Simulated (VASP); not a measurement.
# Fe (Im-3m) in VASP: a series of runs, part 2 of 2

VASP 6.6.1.

### 3 Single point, revPBE+D3(BJ), collinear spin, ferromagnetic start

This run uses another cell than the first one, of 10.98 Å³/atom.

INCAR

```
SYSTEM = Fe
  ALGO = Normal
  EDIFF = 1E-7
  ENCUT = 520
  GGA = RE
  ISIF = 2
  ISMEAR = -1
  ISPIN = 2
  IVDW = 12
  LASPH = .True.
  LCHARG = .False.
  LMAXMIX = 4
  LORBIT = 11
  LREAL = .False.
  LWAVE = .False.
  MAGMOM = 3
  NBANDS = 14
  NELM = 150
  PREC = Accurate
  SIGMA = 0.05
```

KPOINTS

```
k-points
0
Gamma
  13 13 13
  0 0 0
```

POSCAR

```
Fe
1.0
    0.0000000000      1.9801731255      1.9801902106
    1.4001876413      0.0000000000      1.9801902106
    1.4001876413      1.9801731255      0.0000000000
Fe
1
Direct
    0.0000000000      0.0000000000      0.0000000000
```

Potentials or basis: VASP PAW PBE potentials, release 64 (Fe).

Run with:

```console
$ cat potpaw_PBE.64/Fe/POTCAR > POTCAR
$ mpirun -np 1 vasp_std > vasp.out
```

OUTCAR:

```text
SYSTEM = Fe
   EDIFF = 1E-7
   ENCUT = 520
   GGA = RE
   ISIF = 2
   ISMEAR = -1
   ISPIN = 2
   IVDW = 12
   LASPH = .True.
   LORBIT = 11
   LREAL = .False.
   NELM = 150
   PREC = Accurate
 IVDW          = 12

 ion  position               nearest neighbor table
   1  0.000  0.000  0.000-

  LATTYP: Found a body centered cubic cell.
 ALAT       =     2.8003996622

  Lattice vectors:

 A1 = (  -1.4001876413,   0.0000000000,   1.9801902106)
 A2 = (   1.4001876413,  -1.9801731255,   0.0000000000)
 A3 = (   1.4001876413,   1.9801731255,   0.0000000000)

Analysis of symmetry for initial positions (statically):
=====================================================================
 Subroutine PRICEL returns:
 Original cell was already a primitive cell.

 Routine SETGRP: Setting up the symmetry group for a
 body centered cubic supercell.

 Subroutine GETGRP returns: Found 48 space group operations
 (whereof 48 operations were pure point group operations)
 out of a pool of 48 trial point group operations.

The static configuration has the point symmetry O_h .

Analysis of symmetry for dynamics (positions and initial velocities):
=====================================================================
 Subroutine PRICEL returns:
 Original cell was already a primitive cell.

 Routine SETGRP: Setting up the symmetry group for a
 body centered cubic supercell.

 Subroutine GETGRP returns: Found 48 space group operations
 (whereof 48 operations were pure point group operations)
 out of a pool of 48 trial point group operations.

The dynamic configuration has the point symmetry O_h .

Analysis of structural, dynamic, and magnetic symmetry:
=====================================================================
 Subroutine PRICEL returns:
 Original cell was already a primitive cell.

 Routine SETGRP: Setting up the symmetry group for a
 body centered cubic supercell.

 Subroutine GETGRP returns: Found 48 space group operations
 (whereof 48 operations were pure point group operations)
[... 162 lines left out ...]
      4       3.9162      1.00000
      5       5.1642      1.00000
      6       5.1643      1.00000
      7      31.6235      0.00000
      8      31.6237      0.00000
      9      31.6238      0.00000
     10      36.9321      0.00000
     11      36.9322      0.00000
     12      39.4830      0.00000
     13      39.4833      0.00000
     14      39.4833      0.00000
[... 379 lines left out ...]
      3       3.7414      1.00000
      4       4.7288      1.00000
      5       5.0002      1.00000
      6       5.4267      1.00000
      7      23.5543      0.00000
      8      27.7940      0.00000
      9      28.8199      0.00000
     10      33.6872      0.00000
     11      34.0180      0.00000
     12      36.1972      0.00000
     13      43.6751      0.00000
     14      44.2883      0.00000

 [... further k-points ...]

 spin component 2

 k-point     1 :       0.0000    0.0000    0.0000
  band No.  band energies     occupation
      1      -2.2084      1.00000
      2       5.7527      0.99998
      3       5.7529      0.99998
      4       5.7529      0.99998
      5       7.9317      0.00000
      6       7.9318      0.00000
      7      31.3247      0.00000
      8      31.3250      0.00000
      9      31.3251      0.00000
     10      37.1000      0.00000
     11      37.1001      0.00000
     12      40.0659      0.00000
     13      40.0662      0.00000
     14      40.0662      0.00000
[... 379 lines left out ...]
      3       5.5204      1.00000
      4       6.9334      0.00000
      5       7.2015      0.00000
      6       8.2113      0.00000
      7      24.0903      0.00000
      8      27.9512      0.00000
      9      29.2499      0.00000
     10      34.0797      0.00000
     11      34.4643      0.00000
     12      36.5595      0.00000
     13      44.0021      0.00000
     14      44.4581      0.00000

 [... further k-points ...]

------------------------ aborting loop because EDIFF is reached ----------------------------------------

 Edisp (eV)   -0.70718

 E8    (eV) :    -0.5009

  FORCE on cell =-STRESS in cart. coord.  units (eV):
  Direction    XX          YY          ZZ          XY          YZ          ZX
  --------------------------------------------------------------------------------------
  -------------------------------------------------------------------------------------
  Total      -0.02051    -0.02051    -0.02051    -0.00000    -0.00000     0.00000
  in kB      -2.99299    -2.99302    -2.99307    -0.00000    -0.00000     0.00000
  external pressure =       -2.99 kB  Pullay stress =        0.00 kB

 VOLUME and BASIS-vectors are now :
 -----------------------------------------------------------------------------
  energy-cutoff  :      520.00
  volume of cell :       10.98
      direct lattice vectors                 reciprocal lattice vectors
     0.000000000  1.980173125  1.980190211    -0.357094996  0.252503174  0.252500996
     1.400187641  0.000000000  1.980190211     0.357094996 -0.252503174  0.252500996
     1.400187641  1.980173125  0.000000000     0.357094996  0.252503174 -0.252500996

 POSITION                                       TOTAL-FORCE (eV/Angst)
 -----------------------------------------------------------------------------------
      0.00000      0.00000      0.00000         0.000000      0.000000      0.000000
 -----------------------------------------------------------------------------------
    total drift:                                0.000000      0.000000     -0.000000

  FREE ENERGIE OF THE ION-ELECTRON SYSTEM (eV)
  ---------------------------------------------------
  free  energy   TOTEN  =        -8.5477511533 eV

  energy  without entropy=       -8.5392353964  energy(sigma->0) =       -8.54349327

 total charge

# of ion       s       p       d       tot
------------------------------------------
    1        0.502   0.573   6.263   7.338

 magnetization (x)

# of ion       s       p       d       tot
------------------------------------------
    1       -0.014  -0.061   2.174   2.099
```

OSZICAR:

```text
N       E                     dE             d eps       ncg     rms          rms(c)
DAV:   1     0.229998321481E+02    0.23000E+02   -0.38113E+03  5140   0.708E+02
DAV:   2    -0.765101347559E+01   -0.30651E+02   -0.27965E+02  5184   0.130E+02
DAV:   3    -0.859902006356E+01   -0.94801E+00   -0.94035E+00  5730   0.236E+01
DAV:   4    -0.860219475612E+01   -0.31747E-02   -0.31745E-02  5448   0.123E+00
DAV:   5    -0.860220906552E+01   -0.14309E-04   -0.14309E-04  5790   0.848E-02    0.118E+01
DAV:   6    -0.789320829270E+01    0.70900E+00   -0.87702E+00  5964   0.346E+01    0.495E+00
DAV:   7    -0.785496714234E+01    0.38241E-01   -0.40770E-01  5802   0.728E+00    0.310E+00
DAV:   8    -0.784710014306E+01    0.78670E-02   -0.61899E-03  5528   0.459E-01    0.144E+00
DAV:   9    -0.784048354616E+01    0.66166E-02   -0.53399E-03  6300   0.356E-01    0.232E-01
DAV:  10    -0.784055980530E+01   -0.76259E-04   -0.74022E-04  5232   0.213E-01    0.816E-02
DAV:  11    -0.784056653384E+01   -0.67285E-05   -0.69193E-05  5484   0.781E-02    0.341E-02
DAV:  12    -0.784056616192E+01    0.37192E-06   -0.34805E-06  5502   0.183E-02    0.140E-02
DAV:  13    -0.784056695822E+01   -0.79630E-06   -0.39639E-06  5544   0.136E-02    0.102E-02
DAV:  14    -0.784056623796E+01    0.72026E-06   -0.44316E-07  5424   0.624E-03    0.496E-04
DAV:  15    -0.784056619607E+01    0.41890E-07   -0.82611E-09  2748   0.102E-03
   1 F= -.85477512E+01 E0= -.85434933E+01  d E =-.851576E-02  mag=     2.1052
```

stdout:

```text
POSCAR found type information on POSCAR Fe
 POSCAR found :  1 types and       1 ions
 scaLAPACK will be used
 -----------------------------------------------------------------------------
|                                                                             |
|                                                                             |
|     You enforced a specific xc type in the INCAR file but a different       |
|     I HOPE YOU KNOW WHAT YOU ARE DOING!                                     |
|                                                                             |
 -----------------------------------------------------------------------------

 LDA part: xc-table for (Slater+PW92), standard interpolation
 POSCAR, INCAR and KPOINTS ok, starting setup
 FFT: planning ... GRIDC
 FFT: planning ... GRID_SOFT
 FFT: planning ... GRID
 WAVECAR not read
 entering main loop
```

It took 10 s on 1 thread of Intel Xeon 6975P-C (Granite Rapids), shared host; peak memory 0.15 GiB.

Results:

| Item | Value |
| --- | --- |
| Free energy | -8.5478 eV |
| Pressure | -0.3 GPa |
| Net moment | 2.11 μB per cell |
| Site moments | Fe +2.10 μB |
| Valence electrons inside the program's atomic spheres | Fe 7.34 |
| Dispersion energy per atom | -0.707 eV |

Caveat: the PAW data sets were made with another functional, which shifts forces and pressure a little.
